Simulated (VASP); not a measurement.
A run of VASP 6.6.1 is set up as follows.

Contents of INCAR:

```
ALGO = Normal ; EDIFF = 1E-6
ENCUT = 1300 ; GGA = PE
GGA_COMPAT = F ; ISIF = 2
ISMEAR = 0 ; LASPH = T
LCHARG = F ; LREAL = F
LWAVE = F ; NBANDS = 26
NELM = 120 ; PREC = Accurate
SIGMA = 0.2
```

KPOINTS

```
k-points
0
Gamma
  8 8 4
```

Contents of POSCAR:

```
WC
1.0
    0.0001408292     -0.0000983075      2.8431457134
    2.9218884779     -0.0002506454      0.0001235170
   -0.0004183806      5.0671015739     -0.0001145983
W C
2 2
Direct
    1.0000097231      0.4999913799      0.4999719143
    0.0000230970     -0.0000362439     -0.0000286931
    0.4999588874      0.5000634668      0.1666962459
    0.5000082925      0.9999813972      0.6666938662
```

Potentials or basis: VASP PAW PBE potentials, release 64 (W_sv, C_h).

Run with:

```bash
$ cat potpaw_PBE.64/W_sv/POTCAR potpaw_PBE.64/C_h/POTCAR > POTCAR
$ mpirun -np 1 vasp_std > vasp.out
```

(1) What does it give for the largest force?

(2) Estimate the pressure.

(3) Predict the band gap on the k mesh.

## Answers

(1) 0.009 eV/Å.

(2) 1.1 GPa.

(3) zero (bands 18 and 19 overlap by 0.88 eV).

Caveat: spin-orbit coupling is left out, which moves the levels of the heavy elements.

Cost: the PBE single point behind this (4 atoms in its input) needed 6.2 min of wall time on one MPI rank of Intel Xeon Platinum 8259CL (Skylake/Cascade Lake). The host was shared with other jobs.
